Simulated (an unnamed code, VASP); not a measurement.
**MoBr in VASP and in the unnamed code**

The input INCAR:

```
SYSTEM = MoBr
ALGO     = Normal         ! electronic algorithm
EDIFF    = 1E-6           ! SCF threshold, eV
ENCUT    = 500            ! plane-wave cutoff, eV
GGA      = PE             ! functional
GGA_COMPAT= .FALSE.      
ISIF     = 2              ! what is computed and relaxed
ISMEAR   = -1             ! smearing method
LASPH    = .TRUE.         ! aspherical terms in the spheres
LCHARG   = .TRUE.         ! write CHGCAR
LELF     = .TRUE.         ! ELF
LREAL    = .FALSE.        ! projectors in reciprocal space
LVHAR    = .TRUE.       
LWAVE    = .FALSE.        ! write WAVECAR
NBANDS   = 52             ! bands
NELM     = 120            ! most SCF steps
PREC     = Accurate       ! precision mode
SIGMA    = 0.1            ! smearing width, eV
```

The input KPOINTS:

```
k-points
0
G
  8 8 3
  0 0 0
```

POSCAR

```
MoBr
1.0
    4.1746290000      0.0000000000      0.0000000000
    0.0000000000      4.1746290000      0.0000000000
    0.0000000000      0.0000000000     11.8028490000
Br Mo
4 4
Direct
    0.2500000000      0.2500000000      0.1570000000
    0.2500000000      0.2500000000      0.6570000000
    0.7500000000      0.7500000000      0.3430000000
    0.7500000000      0.7500000000      0.8430000000
    0.0000000000      0.0000000000      0.0000000000
    0.5000000000      0.0000000000      0.5000000000
    0.5000000000      0.5000000000      0.0000000000
    0.0000000000      0.5000000000      0.5000000000
```

Input for the unnamed code:

```yaml
crystal:
  lattice:
    - [4.174629, 0.0, 0.0]
    - [0.0, 4.174629, 0.0]
    - [0.0, 0.0, 11.802849]
  atoms:
    - { symbol: Br, position: [0.25, 0.25, 0.157] }
    - { symbol: Br, position: [0.25, 0.25, 0.657] }
    - { symbol: Br, position: [0.75, 0.75, 0.343] }
    - { symbol: Br, position: [0.75, 0.75, 0.843] }
    - { symbol: Mo, position: [0.0, 0.0, 0.0] }
    - { symbol: Mo, position: [0.5, 0.0, 0.5] }
    - { symbol: Mo, position: [0.5, 0.5, 0.0] }
    - { symbol: Mo, position: [0.0, 0.5, 0.5] }
  symmetry: { tolerance: 0.0003 }
kpoints:
  mp_grid: { grid: [8, 8, 3], shift: [0, 0, 0] }
  band_path:
    path:
      - [0.0, 0.0, 0.0]
      - [0.0, 0.5, 0.0]
      - [0.5, 0.5, 0.0]
      - [0.0, 0.0, 0.0]
      - [0.0, 0.0, 0.5]
      - [0.0, 0.5, 0.5]
      - [0.5, 0.5, 0.5]
      - [0.0, 0.0, 0.5]
      - [0.0, 0.5, 0.0]
      - [0.0, 0.5, 0.5]
      - [0.5, 0.5, 0.0]
    npoints: 6
magnetization:
  spin_polarized: false
scf:
  occupations: { method: fermi_dirac }
  lower_state_search: "off"
  max_iter: 200
hamiltonian:
  pseudopotentials: { kind: paw }
  xc: pbe
basis:
  ecutwfc: 420
  fft_grid_basis: typed
output:
  forces: true
  stress: true
  eigenvalues: true
  bader: true
  populations: true
  elf: true
  write_potential: true
  volumetric_format: npy
  dos:
    e_range: [-12, 8]
    de: 0.05
    projected: { site_lists: { Br: [Br], Mo: [Mo] } }
checkpoint:
  read: saved_state
```

Alike in both runs: task single point; functional PBE; k mesh 8 × 8 × 3; no spin polarisation.

```csv
,VASP,unnamed code
version,VASP 6.6.1,unnamed code
potentials or method,"VASP PAW PBE potentials, release 64 (Br, Mo_sv)",PAW plane waves
plane-wave cutoff (eV),500,420
occupations,"fermi-dirac, width 0.1 eV",fermi-dirac
valence electrons in the cell,84,84
```

```tsv
	VASP	unnamed code	unnamed code less VASP
pressure (GPa)	2.8	2.7	-0.07
traceless stress, the component that is largest in VASP (GPa)	18.70	18.68	-0.015
rms of the force components (eV/Å)	1.397	1.390	-0.0067
```

Atom by atom the forces differ by 0.007 eV/Å (rms over components).
